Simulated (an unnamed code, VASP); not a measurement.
# NbTe: VASP beside the unnamed code

```
Te Nb
1.0
     3.70297    0.00000    0.00000
    -1.85149    3.20687    0.00000
     0.00000    0.00000    3.69421
Te Nb
1 1
Direct
  0.66667 0.33333 0.00000
  0.00000 0.00000 0.50000
```

Alike in both runs: task relaxation of cell and atoms; functional revPBE; dispersion D3(BJ); k mesh 8 × 8 × 7; occupations fermi-dirac, width 0.05 eV; no spin polarisation.

```csv
,VASP,unnamed code
version,VASP 6.6.1,unnamed code
potentials or method,"VASP PAW PBE potentials, release 64 (Te, Nb_sv)",unnamed-code PAW
plane-wave cutoff (eV),600,420
valence electrons in the cell,19,29
```

The unnamed code gave:

* gap on the k mesh at the Fermi level, each at its own relaxed structure (eV): none
* relaxed volume (Å³/atom): 20.41
* relaxed length of the cell vector where the two differ most in proportion (Å): 3.580

Q: Estimate VASP's values.

A: gap on the k mesh at the Fermi level, each at its own relaxed structure (eV): none; relaxed volume (Å³/atom): 20.36; relaxed length of the cell vector where the two differ most in proportion (Å): 3.577.

VASP's potentials were made for PBE, not for revPBE. A gap of «none» marks a metal or a gap that the smearing closes. VASP's potentials hold 19 valence electrons a cell and the unnamed code's 29, so a difference there can come from the potentials and not from the codes.

Spin-orbit coupling is off throughout. Noted on the unnamed code's run: the plane-wave basis is chosen anew once the cell has moved, so the energies of steps on either side of that aren't comparable.

Cost of the runs:

|  | VASP | unnamed code |
| --- | --- | --- |
| wall time | not given | 8.8 s |
| run on | 1 core | 2 threads |
| processor | AMD EPYC 9R45 (Zen 5) | Arm Neoverse V2 |
| launch command | `mpirun -np 1 vasp_std > vasp.out` | `dft run input.yaml --threads 2 --pin off --max-ram 5632MiB --backend cpu --events-out ev --progress --plain --runs-dir out` |

Each time is that of a single run on a host shared with other jobs, which can slow it. The unnamed code's time covers its whole relaxation, of 6 steps. The unnamed code was a development build. These times show the scale of the cost.
